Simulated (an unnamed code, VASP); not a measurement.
# Two plane-wave programs on GaRe3

The input POSCAR:

```
GaRe3
1.0
    3.9043160000      0.0000000000      0.0000000000
    0.0000000000      3.9043160000      0.0000000000
    0.0000000000      0.0000000000      3.9043160000
Re Ga
3 1
Direct
    0.0000000000      0.5000000000      0.5000000000
    0.5000000000      0.0000000000      0.5000000000
    0.5000000000      0.5000000000      0.0000000000
    0.0000000000      0.0000000000      0.0000000000
```

INCAR.step1

```
SYSTEM = GaRe3
PREC = Accurate
ENCUT = 660
ISMEAR = -1
SIGMA = 0.058
LREAL = .False.
LASPH = .True.
NELM = 120
NBANDS = 25
GGA = PE
ALGO = Normal
EDIFF = 1E-5
LWAVE = .True.
LCHARG = .False.
GGA_COMPAT = .False.
```

File INCAR.step2:

```
SYSTEM = GaRe3
PREC = Accurate
ENCUT = 660
EDIFF = 1E-6
ISMEAR = -1
SIGMA = 0.058
LREAL = .False.
LASPH = .True.
NELM = 120
ALGO = Normal
ISIF = 2
LWAVE = .False.
LCHARG = .True.
METAGGA = R2SCAN
LMIXTAU = .True.
LELF = .True.
LVHAR = .True.
NBANDS = 25
ISTART = 1
GGA_COMPAT = .False.
```

Contents of KPOINTS:

```
Automatic mesh
0
Gamma
  9 9 9
  0 0 0
```

Input for the unnamed code:

```yaml
crystal:
  lattice:
    - [3.904316, 0.0, 0.0]
    - [0.0, 3.904316, 0.0]
    - [0.0, 0.0, 3.904316]
  atoms:
    - { symbol: Re, position: [0.0, 0.5, 0.5] }
    - { symbol: Re, position: [0.5, 0.0, 0.5] }
    - { symbol: Re, position: [0.5, 0.5, 0.0] }
    - { symbol: Ga, position: [0.0, 0.0, 0.0] }
  symmetry: { tolerance: 0.0003 }
kpoints:
  mp_grid: { grid: [9, 9, 9], shift: [0, 0, 0] }
  band_path:
    path:
      - [0.0, 0.0, 0.0]
      - [0.0, 0.5, 0.0]
      - [0.5, 0.5, 0.0]
      - [0.0, 0.0, 0.0]
      - [0.5, 0.5, 0.5]
      - [0.0, 0.5, 0.0]
      - [0.5, 0.5, 0.5]
      - [0.5, 0.5, 0.0]
    npoints: 8
magnetization:
  spin_polarized: false
scf:
  occupations: { method: fermi_dirac, width: 0.058 }
  lower_state_search: "off"
  max_iter: 200
hamiltonian:
  pseudopotentials: { kind: paw }
  xc: r2scan
basis:
  ecutwfc: 500
  fft_grid_basis: typed
output:
  forces: true
  stress: true
  eigenvalues: true
  bader: true
  populations: true
  elf: true
  write_potential: true
  volumetric_format: npy
  dos:
    e_range: [-12, 8]
    de: 0.05
    projected: { site_lists: { Ga: [Ga], Re: [Re] } }
checkpoint:
  read: saved_state
```

Alike in both runs: task single point; functional r2SCAN; k mesh 9 × 9 × 9; occupations fermi-dirac, width 0.058 eV; no spin polarisation.

```csv
,VASP,unnamed code
version,VASP 6.6.1,unnamed code
potentials or method,"VASP PAW PBE potentials, release 64 (Re, Ga_d), cutoff 660 eV",PAW plane waves
valence electrons in the cell,34,58
```

The unnamed code gave:

```
pressure (GPa) : -5.4
```

Estimate VASP's values.

pressure (GPa): -5.2.

VASP's potentials were made for PBE, not for r2SCAN. VASP's potentials hold 34 valence electrons a cell and the unnamed code's 58, so a difference there can come from the potentials and not from the codes.

Spin-orbit coupling is off throughout.
